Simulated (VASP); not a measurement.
Crystal: BeCdO2.

```
Be Cd O
1.0
     3.35425    0.00000    0.00000
     0.00000    1.84378    4.63578
     0.00000   -1.84378    4.63578
Be Cd O
1 1 2
Direct
  0.00000 0.93397 0.93397
  0.50000 0.06905 0.06905
  0.00000 0.64103 0.64103
  0.50000 0.35595 0.35595
```

The cell was generated, and may not be a known phase.

```yaml
Program: VASP 6.6.1
Task: relaxation of cell and atoms
Functional: PBE
Potentials_or_basis: VASP PAW PBE potentials, release 64 (Be, Cd, O)
Cutoff: 600 eV
k_mesh: 4 × 4 × 4
Occupations: gaussian, width 0.15 eV
Spin: no spin polarisation
```

At the start: pressure -13.0 GPa; volume 14.34 Å³/atom.

Q: Where does the relaxation end?

A: Over 25 steps the energy falls by 1707.6 meV/atom and the volume is 10.51 Å³/atom (-26.7 %); space group Amm2 (No. 38, to 0.1 Å) before and after.

The path:
| step | energy change (eV) | largest force (eV/Å) | pressure (GPa) | volume (Å³) |
| --- | --- | --- | --- | --- |
| 1 | 0.0000 | 4.9446 | -12.95 | 57.34 |
| 2 | -3.6286 | 2.7049 | -12.81 | 47.64 |
| 3 | -4.1185 | 2.0493 | -3.85 | 43.57 |
| 4 | -4.1156 | 1.9571 | -1.78 | 42.95 |
| 5 | -4.6721 | 2.1191 | 4.58 | 41.05 |
| 6 | -4.8926 | 3.3137 | 19.99 | 38.35 |
| 7 | -5.1033 | 3.5429 | 18.10 | 38.80 |
| 8 | -5.2863 | 2.1945 | 17.91 | 39.91 |
| 9 | -5.3080 | 3.0938 | 17.09 | 39.54 |
| 10 | -5.5992 | 2.7493 | 9.90 | 40.94 |
| 11 | -6.0380 | 1.5302 | -5.21 | 45.33 |
| 12 | -6.0571 | 1.2319 | -7.52 | 46.35 |
| 13 | -6.1929 | 0.7805 | -5.40 | 45.58 |
| 14 | -6.3441 | 1.9281 | 0.01 | 44.01 |
| 15 | -6.4536 | 1.2383 | -0.14 | 43.56 |
| 16 | -6.6338 | 0.6362 | 1.01 | 42.15 |
| 17 | -6.6440 | 0.8604 | 1.89 | 41.68 |
| 18 | -6.7078 | 0.8737 | 1.56 | 41.58 |
| 19 | -6.7737 | 0.9122 | 0.96 | 41.33 |
| 20 | -6.7756 | 0.9252 | 0.85 | 41.26 |
| 21 | -6.8078 | 0.5446 | 1.04 | 41.44 |
| 22 | -6.8180 | 0.5403 | 1.38 | 41.61 |
| 23 | -6.8293 | 0.1286 | -0.19 | 42.05 |
| 24 | -6.8295 | 0.1070 | -0.42 | 42.12 |
| 25 | -6.8305 | 0.0748 | -0.11 | 42.04 |

Final structure:
```
CELL_PARAMETERS angstrom
2.90356 0.00000 0.00000
0.00000 1.41949 5.10054
0.00000 -1.41949 5.10054
ATOMIC_POSITIONS crystal
Be 0.00000 0.83585 0.83585
Cd 0.50000 0.08625 0.08625
O 0.00000 0.68619 0.68619
O 0.50000 0.39170 0.39170
```

Caveat: the k points lie up to 0.57 Å⁻¹ apart in the final cell; the volume moved by over 15 % at a fixed basis, so the end points are rough; the relaxation stopped at a loose force limit of 0.08 eV/Å, so its end isn't a converged minimum.

Time and hardware: the PBE cell relaxation behind this (4 atoms in its input) took 8.2 min (wall time) on one MPI rank of Intel Xeon (Emerald Rapids). Command: `mpirun -np 1 vasp_std > vasp.out`. The host was shared with other jobs.
